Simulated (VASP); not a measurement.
# AlN in VASP: further runs, part 2 of 2

VASP 6.6.1.

**3. Single point, LDA (equal xy, yz and zx shear strains of -2 %)**

Contents of INCAR:

```
PREC = Accurate ; ENCUT = 600
EDIFF = 1E-6 ; ISMEAR = -1
SIGMA = 0.01 ; LREAL = F
LASPH = T ; NELM = 120
ALGO = Normal ; ISIF = 2
LWAVE = F ; LCHARG = T
LELF = T ; LVHAR = T
NBANDS = 11 ; GGA_COMPAT = F
```

Contents of KPOINTS:

```
Automatic mesh
0
Gamma
  12 12 12
```

Contents of POSCAR:

```
AlN
1.0
   -0.0395600000      1.9582200000      1.9582200000
    1.9582200000     -0.0395600000      1.9582200000
    1.9582200000      1.9582200000     -0.0395600000
Al N
1 1
Direct
    0.0000000000      0.0000000000      0.0000000000
    0.5000000000      0.5000000000      0.5000000000
```

Potentials or basis: VASP PAW LDA potentials, release 64 (Al, N).

Command:

```
$ cat potpaw_LDA.64/Al/POTCAR potpaw_LDA.64/N/POTCAR > POTCAR
$ mpirun -np 1 vasp_std > vasp.out
```

OUTCAR:

```text
PREC = Accurate
   ENCUT = 600
   EDIFF = 1E-6
   ISMEAR = -1
   LREAL = F
   LASPH = T
   NELM = 120
   ISIF = 2

 ion  position               nearest neighbor table
   1  0.000  0.000  0.000-   2 1.98   2 1.98   2 1.98   2 1.98   2 1.98   2 1.98
   2  0.500  0.500  0.500-   1 1.98   1 1.98   1 1.98   1 1.98   1 1.98   1 1.98

  LATTYP: Found a trigonal (rhomboedric) cell.
 ALAT       =     2.7696238247
 COS(alpha) =     0.4797000918

  Lattice vectors:

 A1 = (  -0.0395600000,   1.9582200000,   1.9582200000)
 A2 = (   1.9582200000,  -0.0395600000,   1.9582200000)
 A3 = (   1.9582200000,   1.9582200000,  -0.0395600000)

Analysis of symmetry for initial positions (statically):
=====================================================================
 Subroutine PRICEL returns:
 Original cell was already a primitive cell.

 Routine SETGRP: Setting up the symmetry group for a
 trigonal (rhombohedral) supercell.

 Subroutine GETGRP returns: Found 12 space group operations
 (whereof 12 operations were pure point group operations)
 out of a pool of 12 trial point group operations.

The static configuration has the point symmetry D_3d.

Analysis of symmetry for dynamics (positions and initial velocities):
=====================================================================
 Subroutine PRICEL returns:
 Original cell was already a primitive cell.

 Routine SETGRP: Setting up the symmetry group for a
 trigonal (rhombohedral) supercell.

 Subroutine GETGRP returns: Found 12 space group operations
 (whereof 12 operations were pure point group operations)
 out of a pool of 12 trial point group operations.

The dynamic configuration has the point symmetry D_3d.

 Subroutine INISYM returns: Found 12 space group operations
 (whereof 12 operations are pure point group operations),
 and found     1 'primitive' translations

----------------------------------------------------------------------------------------

                                     Primitive cell

  volume of cell :      15.4731

  direct lattice vectors                    reciprocal lattice vectors
    -0.039560000  1.958220000  1.958220000    -0.247723953  0.252831664  0.252831664
     1.958220000 -0.039560000  1.958220000     0.252831664 -0.247723953  0.252831664
     1.958220000  1.958220000 -0.039560000     0.252831664  0.252831664 -0.247723953

  length of vectors
     2.769623825  2.769623825  2.769623825     0.434988341  0.434988341  0.434988341

  position of ions in fractional coordinates (direct lattice)
     0.000000000  0.000000000  0.000000000
     0.500000000  0.500000000  0.500000000

  ion indices of the primitive-cell ions
   primitive index   ion index
                 1           1
                 2           2

----------------------------------------------------------------------------------------

 KPOINTS: Automatic mesh

Automatic generation of k-mesh.
 Grid dimensions read from file:
 generate k-points for:   12   12   12

 Generating k-lattice:

  Cartesian coordinates                     Fractional coordinates (reciprocal lattice)
[... 20 lines left out ...]
  0.250000  0.000000 -0.000000      6.000000
  0.333333  0.000000  0.000000      6.000000
  0.416667  0.000000  0.000000      6.000000
[... 16 lines left out ...]
  0.500000  0.166667 -0.000000     12.000000
 -0.416667  0.166667 -0.000000     12.000000
 [... further k-points ...]
   k-points           NKPTS =    189   k-points in BZ     NKDIM =    189   number of bands    NBANDS=     11
   number of dos      NEDOS =    301   number of ions     NIONS =      2
   total plane-waves  NPLWV =  13824
   dimension x,y,z NGX =    24 NGY =   24 NGZ =   24
   dimension x,y,z NGXF=    48 NGYF=   48 NGZF=   48
   ions per type =               1   1
   NGX,Y,Z   is equivalent  to a cutoff of  14.41, 14.41, 14.41 a.u.
   NGXF,Y,Z  is equivalent  to a cutoff of  28.81, 28.81, 28.81 a.u.
 SYSTEM =  unknown system
   PREC   = accura    normal or accurate (medium, high low for compatibility)
   ISTART =      0    job   : 0-new  1-cont  2-samecut
   ICHARG =      2    charge: 1-file 2-atom 10-const
   ISPIN  =      1    spin polarized calculation?
   LNONCOLLINEAR =      F non collinear calculations
   LSORBIT =      F    spin-orbit coupling
   LASPH  =      T    aspherical Exc in radial PAW
   ENCUT  =  600.0 eV  44.10 Ry    6.64 a.u.   5.53  5.53  5.53*2*pi/ulx,y,z
   NELM   =    120;   NELMIN=  2; NELMDL= -5     # of ELM steps
   EDIFF  = 0.1E-05   stopping-criterion for ELM
   LREAL  =      F    real-space projection
   EDIFFG = 0.1E-04   stopping-criterion for IOM
   NSW    =      0    number of steps for IOM
   IBRION =     -1    ionic relax: 0-MD 1-quasi-New 2-CG
   NFREE  =      0    steps in history (QN), initial steepest desc. (CG)
   ISIF   =      2    stress and relaxation
   ISYM   =      2    0-nonsym 1-usesym 2-fastsym
   POTIM  = 0.5000    time-step for ionic-motion
   TEBEG  =    0.0;   TEEND  =   0.0 temperature during run
   PSTRESS=    0.0 pullay stress
   NELECT =       8.0000    total number of electrons
   NUPDOWN=      -1.0000    fix difference up-down
   EMIN   =  10.00;   EMAX   =-10.00  energy-range for DOS
   EFERMI =   0.00;   METHOD = LEGACY
   ISMEAR =    -1;   SIGMA  =   0.01  broadening in eV -4-tet -1-fermi 0-gaus
   EFERMI_NEDOS =   21; number of points for ismear=-14 and -15
   IALGO  =     38    algorithm
   IMIX   =      4    mixing-type and parameters
     AMIX     =   0.40;   BMIX     =  1.00
     AMIX_MAG =   1.60;   BMIX_MAG =  1.00
  volume/ion in A,a.u.               =       7.74        52.21
  Fermi-wavevector in a.u.,A,eV,Ry     =   1.313950  2.483006 23.489987  1.726465
  Thomas-Fermi vector in A             =   2.444237
   LORBIT       =      0    0 simple, 1 ext, 2 COOP (PROOUT), +10 PAW based schemes
   GGA     = CA    functional components
   LHFCALC =     F    Hartree Fock is set to
   AEXX    =    0.0000 exact exchange contribution
   IVDW    =     0    specifies the selected vdW correction
   LEPSILON=     F    determine dielectric tensor
   LRPA    =     F    only Hartree local field effects (RPA)
 non-spin polarized calculation
  energy-cutoff  :      600.00
  volume of cell :       15.47
 maximum number of plane-waves:       533
 NGX is ok and might be reduce to    24

 number of electron       8.0000000 magnetization

 Free energy of the ion-electron system (eV)
  ---------------------------------------------------
  ext. energy  EPLUGINS =         0.00000000
  ---------------------------------------------------
  free energy    TOTEN  =       -16.18327085 eV

  energy without entropy =      -16.18327085  energy(sigma->0) =      -16.18327085

 E-fermi :  11.0520     XC(G=0): -12.8855

 val. band max:       10.8790428512   @ k =   0.0000   0.0000   0.0000
 cond. band min:      15.3426214287   @ k =   0.5000   0.5000  -0.0000
 fundamental gap:      4.4635785775
 Fermi energy:        11.0519538336

 k-point     1 :       0.0000    0.0000    0.0000
  band No.  band energies     occupation
      1      -7.4305      2.00000
      2      10.4513      2.00000
      3      10.4513      2.00000
      4      10.8790      2.00000
      5      17.2961      0.00000
      6      22.4949      0.00000
      7      22.4949      0.00000
      8      23.5339      0.00000
      9      28.1591      0.00000
     10      28.7229      0.00000
     11      28.7229      0.00000
[... 309 lines left out ...]
 k-point    24 :      -0.4167    0.1667   -0.0000
  band No.  band energies     occupation
      1      -3.5882      2.00000
      2       2.3796      2.00000
      3       7.3285      2.00000
      4       9.1998      2.00000
      5      18.7160      0.00000
      6      20.5052      0.00000
      7      23.3196      0.00000
      8      23.8393      0.00000
      9      29.1323      0.00000
     10      30.9148      0.00000
     11      31.5802      0.00000

 [... further k-points ...]

------------------------ aborting loop because EDIFF is reached ----------------------------------------

  FORCE on cell =-STRESS in cart. coord.  units (eV):
  Direction    XX          YY          ZZ          XY          YZ          ZX
  --------------------------------------------------------------------------------------
  -------------------------------------------------------------------------------------
  Total        1.2812277      1.2812277      1.2812277      0.6471875      0.6471875      0.6471875
  in kB      132.6658776    132.6658776    132.6658776     67.0136114     67.0136114     67.0136114
  external PRESSURE =     132.6658776 kB  Pullay stress =       0.0000000 kB

 VOLUME and BASIS-vectors are now :
 -----------------------------------------------------------------------------
  energy-cutoff  :      600.00
  volume of cell :       15.47
      direct lattice vectors                 reciprocal lattice vectors
    -0.039560000  1.958220000  1.958220000    -0.247723953  0.252831664  0.252831664
     1.958220000 -0.039560000  1.958220000     0.252831664 -0.247723953  0.252831664
     1.958220000  1.958220000 -0.039560000     0.252831664  0.252831664 -0.247723953

 POSITION                                       TOTAL-FORCE (eV/Angst)
 -----------------------------------------------------------------------------------
      0.00000      0.00000      0.00000        -0.000000     -0.000000     -0.000000
      1.93844      1.93844      1.93844         0.000000      0.000000      0.000000
 -----------------------------------------------------------------------------------
    total drift:                               -0.000000     -0.000000      0.000000

  FREE ENERGIE OF THE ION-ELECTRON SYSTEM (eV)
  ---------------------------------------------------
  free  energy   TOTEN  =       -16.1832708519 eV

  energy  without entropy=      -16.1832708518  energy(sigma->0) =      -16.18327085
```

It took 45 s on 1 thread of Intel Xeon 8259CL, shared host; peak memory 0.15 GiB.

What came out:

```
Free energy            : -16.1833 eV
Pressure               : 13.3 GPa
Band gap on the k mesh : 4.46 eV (least direct gap 6.42 eV)
```

Stress tensor (GPa, compression positive):
```
13.27  6.70  6.70
 6.70 13.27  6.70
 6.70  6.70 13.27
```

Levels at points of the mesh, in eV from the valence-band top:
```csv
k point,band 1,band 2,band 3,band 4,band 5,band 6,band 7,band 8
"(0.00, 0.00, 0.00)",-18.31,-0.43,-0.43,0.00,6.42,11.62,11.62,12.65
"(0.50, 0.00, 0.00)",-14.76,-9.14,-1.55,-1.28,6.38,11.03,11.46,13.68
"(0.50, 0.50, 0.00)",-13.59,-8.15,-3.49,-3.05,4.46,5.15,14.36,17.63
"(0.50, 0.50, 0.50)",-14.52,-8.85,-1.72,-1.72,5.84,10.57,10.57,14.15
```

Caveat: the cell differs from its parent crystal (equal xy, yz and zx shear strains of -2 %); the cell stands under pressure. A k mesh can miss the band edges.

**4. Single point, LDA (equal xy, yz and zx shear strains of -1 %)**

Contents of INCAR:

```
SYSTEM = AlN
PREC     = Accurate       ! precision mode
ENCUT    = 600            ! plane-wave cutoff, eV
EDIFF    = 1E-6           ! SCF threshold, eV
ISMEAR   = -1             ! smearing method
SIGMA    = 0.01           ! smearing width, eV
LREAL    = .False.        ! projectors in reciprocal space
LASPH    = .True.         ! aspherical terms in the spheres
NELM     = 120            ! most SCF steps
ALGO     = Normal         ! electronic algorithm
ISIF     = 2              ! what is computed and relaxed
LWAVE    = .False.        ! write WAVECAR
LCHARG   = .True.         ! write CHGCAR
LELF     = .True.         ! ELF
LVHAR    = .True.       
NBANDS   = 11             ! bands
GGA_COMPAT= .False.
```

Contents of KPOINTS:

```
Automatic mesh
0
Gamma
  12 12 12
  0 0 0
```

Contents of POSCAR:

```
AlN
1.0
   -0.0197800000      1.9681100000      1.9681100000
    1.9681100000     -0.0197800000      1.9681100000
    1.9681100000      1.9681100000     -0.0197800000
Al N
1 1
Direct
    0.0000000000      0.0000000000      0.0000000000
    0.5000000000      0.5000000000      0.5000000000
```

Potentials or basis: VASP PAW LDA potentials, release 64 (Al, N).

Command:

```
$ cat potpaw_LDA.64/Al/POTCAR potpaw_LDA.64/N/POTCAR > POTCAR
$ mpirun -np 1 vasp_std > vasp.out
```

OUTCAR:

```text
SYSTEM = AlN
   PREC = Accurate
   ENCUT = 600
   EDIFF = 1E-6
   ISMEAR = -1
   LREAL = .False.
   LASPH = .True.
   NELM = 120
   ISIF = 2

 ion  position               nearest neighbor table
   1  0.000  0.000  0.000-   2 1.98   2 1.98   2 1.98   2 1.98   2 1.98   2 1.98
   2  0.500  0.500  0.500-   1 1.98   1 1.98   1 1.98   1 1.98   1 1.98   1 1.98

  LATTYP: Found a trigonal (rhomboedric) cell.
 ALAT       =     2.7833981376
 COS(alpha) =     0.4899250057

  Lattice vectors:

 A1 = (  -0.0197800000,   1.9681100000,   1.9681100000)
 A2 = (   1.9681100000,  -0.0197800000,   1.9681100000)
 A3 = (   1.9681100000,   1.9681100000,  -0.0197800000)

Analysis of symmetry for initial positions (statically):
=====================================================================
 Subroutine PRICEL returns:
 Original cell was already a primitive cell.

 Routine SETGRP: Setting up the symmetry group for a
 trigonal (rhombohedral) supercell.

 Subroutine GETGRP returns: Found 12 space group operations
 (whereof 12 operations were pure point group operations)
 out of a pool of 12 trial point group operations.

The static configuration has the point symmetry D_3d.

Analysis of symmetry for dynamics (positions and initial velocities):
=====================================================================
 Subroutine PRICEL returns:
 Original cell was already a primitive cell.

 Routine SETGRP: Setting up the symmetry group for a
 trigonal (rhombohedral) supercell.

 Subroutine GETGRP returns: Found 12 space group operations
 (whereof 12 operations were pure point group operations)
 out of a pool of 12 trial point group operations.

The dynamic configuration has the point symmetry D_3d.

 Subroutine INISYM returns: Found 12 space group operations
 (whereof 12 operations are pure point group operations),
 and found     1 'primitive' translations

----------------------------------------------------------------------------------------

[... 118 lines left out ...]
   LHFCALC =     F    Hartree Fock is set to
   AEXX    =    0.0000 exact exchange contribution
   IVDW    =     0    specifies the selected vdW correction
   LEPSILON=     F    determine dielectric tensor
   LRPA    =     F    only Hartree local field effects (RPA)
 non-spin polarized calculation
  energy-cutoff  :      600.00
  volume of cell :       15.48
 maximum number of plane-waves:       533
 NGX is ok and might be reduce to    24

 number of electron       8.0000000 magnetization

 Free energy of the ion-electron system (eV)
  ---------------------------------------------------
  ext. energy  EPLUGINS =         0.00000000
  ---------------------------------------------------
  free energy    TOTEN  =       -16.19834318 eV

  energy without entropy =      -16.19834318  energy(sigma->0) =      -16.19834318

 E-fermi :  10.9316     XC(G=0): -12.8840

 val. band max:       10.7333667044   @ k =   0.0000   0.0000   0.0000
 cond. band min:      15.5056759225   @ k =   0.5000   0.5000  -0.0000
 fundamental gap:      4.7723092181
 Fermi energy:        10.9315817896

 k-point     1 :       0.0000    0.0000    0.0000
  band No.  band energies     occupation
      1      -7.4333      2.00000
      2      10.5156      2.00000
      3      10.5156      2.00000
      4      10.7334      2.00000
      5      17.3259      0.00000
      6      22.6506      0.00000
      7      22.6506      0.00000
      8      23.1510      0.00000
      9      28.2007      0.00000
     10      28.7046      0.00000
     11      28.7046      0.00000
[... 309 lines left out ...]
 k-point    24 :      -0.4167    0.1667   -0.0000
  band No.  band energies     occupation
      1      -3.5631      2.00000
      2       2.4090      2.00000
      3       7.3293      2.00000
      4       9.1096      2.00000
      5      18.5998      0.00000
      6      20.4911      0.00000
      7      23.1942      0.00000
      8      23.8879      0.00000
      9      29.3154      0.00000
     10      30.9192      0.00000
     11      31.3771      0.00000

 [... further k-points ...]

------------------------ aborting loop because EDIFF is reached ----------------------------------------

  FORCE on cell =-STRESS in cart. coord.  units (eV):
  Direction    XX          YY          ZZ          XY          YZ          ZX
  --------------------------------------------------------------------------------------
  -------------------------------------------------------------------------------------
  Total        1.2694081      1.2694081      1.2694081      0.3284703      0.3284703      0.3284703
  in kB      131.4121992    131.4121992    131.4121992     34.0040420     34.0040420     34.0040420
  external PRESSURE =     131.4121992 kB  Pullay stress =       0.0000000 kB

 VOLUME and BASIS-vectors are now :
 -----------------------------------------------------------------------------
  energy-cutoff  :      600.00
  volume of cell :       15.48
      direct lattice vectors                 reciprocal lattice vectors
    -0.019780000  1.968110000  1.968110000    -0.250252654  0.252793290  0.252793290
     1.968110000 -0.019780000  1.968110000     0.252793290 -0.250252654  0.252793290
     1.968110000  1.968110000 -0.019780000     0.252793290  0.252793290 -0.250252654

 POSITION                                       TOTAL-FORCE (eV/Angst)
 -----------------------------------------------------------------------------------
      0.00000      0.00000      0.00000        -0.000000      0.000000     -0.000000
      1.95822      1.95822      1.95822         0.000000     -0.000000      0.000000
 -----------------------------------------------------------------------------------
    total drift:                               -0.000000     -0.000000      0.000000

  FREE ENERGIE OF THE ION-ELECTRON SYSTEM (eV)
  ---------------------------------------------------
  free  energy   TOTEN  =       -16.1983431795 eV

  energy  without entropy=      -16.1983431795  energy(sigma->0) =      -16.19834318
```

stdout:

```text
POSCAR found type information on POSCAR AlN
 POSCAR found :  2 types and       2 ions
 scaLAPACK will be used
 LDA part: xc-table for (Slater(with rela. corr.)+CA(PZ))
 , standard interpolation
 POSCAR, INCAR and KPOINTS ok, starting setup
 FFT: planning ... GRIDC
 FFT: planning ... GRID_SOFT
 FFT: planning ... GRID
 WAVECAR not read
 entering main loop
```

Run time: 43 s. Hardware: 1 thread of Intel Xeon 8259CL, shared host; peak memory 0.16 GiB.

Results:

- Free energy: -16.1983 eV
- Pressure: 13.1 GPa
- Band gap on the k mesh: 4.77 eV (least direct gap 6.59 eV)

Stress tensor (GPa, compression positive):
```
13.14  3.40  3.40
 3.40 13.14  3.40
 3.40  3.40 13.14
```

Levels at points of the mesh, in eV from the valence-band top:
| k point | band 1 | band 2 | band 3 | band 4 | band 5 | band 6 | band 7 | band 8 | band 9 |
| --- | --- | --- | --- | --- | --- | --- | --- | --- | --- |
| (0.00, 0.00, 0.00) | -18.17 | -0.22 | -0.22 | 0.00 | 6.59 | 11.92 | 11.92 | 12.42 | 17.47 |
| (0.50, 0.00, 0.00) | -14.59 | -8.96 | -1.39 | -1.25 | 6.47 | 11.18 | 11.38 | 13.90 | 16.52 |
| (0.50, 0.50, 0.00) | -13.45 | -8.01 | -3.24 | -3.02 | 4.77 | 5.11 | 14.54 | 17.83 | 17.95 |
| (0.50, 0.50, 0.50) | -14.47 | -8.81 | -1.47 | -1.47 | 6.19 | 10.95 | 10.95 | 14.13 | 16.29 |

Caveat: the cell differs from its parent crystal (equal xy, yz and zx shear strains of -1 %); the cell stands under pressure. A k mesh can miss the band edges.

**5. The runs side by side**

```tsv
cell	gap on the mesh (eV)	pressure (GPa)
a = 2.811, b = 2.811, c = 2.825 Å, angles 59.8, 59.8, 60.3°, 2 atoms	4.82	6.9
a = 2.770 Å, angles 61.3°, 2 atoms	4.46	13.3
a = 2.783 Å, angles 60.7°, 2 atoms	4.77	13.1
```

Alike in all rows: task single point; level LDA; potentials or basis VASP PAW LDA potentials, release 64 (Al, N); no spin polarisation; k mesh 12 × 12 × 12; cutoff (eV) 600; smearing fermi-dirac 0.01 eV.

Caveats: the cell stands under pressure.

Total energies depend on the potentials used, so only differences within one code and one set of settings carry meaning.
